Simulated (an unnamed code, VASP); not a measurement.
# BN in VASP and in the unnamed code

The input POSCAR:

```
BN
1.0
    0.0000000000      1.8048254535      1.8739502684
    1.8048254535      0.0000000000      1.8739502684
    1.8048254535      1.8048254535      0.0000000000
B N
1 1
Direct
    0.0000000000      0.0000000000      0.0000000000
    0.2500000000      0.2500000000      0.2500000000
```

Contents of INCAR.step1:

```
SYSTEM = BN
  PREC = Accurate
  ENCUT = 520
  EDIFF = 1E-5
  ISMEAR = 0
  SIGMA = 0.01
  LREAL = .False.
  LASPH = .True.
  NELM = 80
  ALGO = Normal
  ISIF = 2
  LWAVE = .True.
  NBANDS = 11
  GGA = PE
```

INCAR.step2

```
SYSTEM = BN
  PREC = Accurate
  ENCUT = 520
  EDIFF = 1E-6
  ISMEAR = 0
  SIGMA = 0.01
  LREAL = .False.
  LASPH = .True.
  NELM = 80
  ALGO = Normal
  ISIF = 2
  LWAVE = .False.
  LCHARG = .True.
  GGA = PE
  LHFCALC = .True.
  HFSCREEN = 0.2079
  PRECFOCK = Normal
  LELF = .True.
  LVHAR = .True.
  NBANDS = 11
  ISTART = 1
```

KPOINTS

```
Automatic mesh
0
Gamma
  8 8 8
  0 0 0
```

Input for the unnamed code:

```yaml
crystal:
  lattice:
    - [0.0, 1.8048254535, 1.8739502684]
    - [1.8048254535, 0.0, 1.8739502684]
    - [1.8048254535, 1.8048254535, 0.0]
  atoms:
    - { symbol: B, position: [0.0, 0.0, 0.0] }
    - { symbol: "N", position: [0.25, 0.25, 0.25] }
kpoints:
  mp_grid: { grid: [8, 8, 8] }
  band_path:
    path:
      - [0.0, 0.0, 0.0]
      - [-0.5, -0.5, 0.0]
      - [-0.375, -0.375, 0.25]
      - [-0.375, 0.0, 0.375]
      - [0.0, 0.0, 0.5]
      - [-0.5, -0.25, 0.25]
    npoints: 1
hamiltonian:
  xc: hse06
scf:
  occupations: { method: fixed }
  n_extra_bands: 4
output:
  forces: true
  stress: true
  eigenvalues: true
```

Change from the starting cell: uniaxial_z strain +3.8%.

Alike in both runs: task single point; functional HSE06; k mesh 8 × 8 × 8; no spin polarisation.

```csv
,VASP,unnamed code
version,VASP 6.6.1,unnamed code
potentials or method,"VASP PAW PBE potentials, release 64 (B, N)","plane waves, PAW"
plane-wave cutoff (eV),520,420
occupations,"gaussian, width 0.01 eV",fixed
valence electrons in the cell,8,8
```

```csv
,VASP,unnamed code,unnamed code less VASP
gap on the k mesh at the Fermi level (eV),5.39,5.40,+0.013
pressure (GPa),-17.7,-18.0,-0.36
"traceless stress, the component that is largest in VASP (GPa)",-16.49,-16.48,+0.008
```

The unnamed code's warnings: stress exchange threshold loose, stress scf threshold loose.

Cost of the runs:

|  | VASP | unnamed code |
| --- | --- | --- |
| wall time | not given | 12 s |
| run on | 1 core | 4 threads |
| processor | Intel Xeon 8259CL | not recorded |
| launch command | `mpirun -np 1 vasp_std > vasp.out` | `dft run input.yaml --threads 4 --pin off --max-ram 3686MiB --backend cpu --events-out ev --progress --plain --runs-dir out` |

Each run was timed once on a host shared with other jobs, which can slow it. A run may also have computed things that aren't shown. The unnamed code was a development build. These times show the scale of the cost.
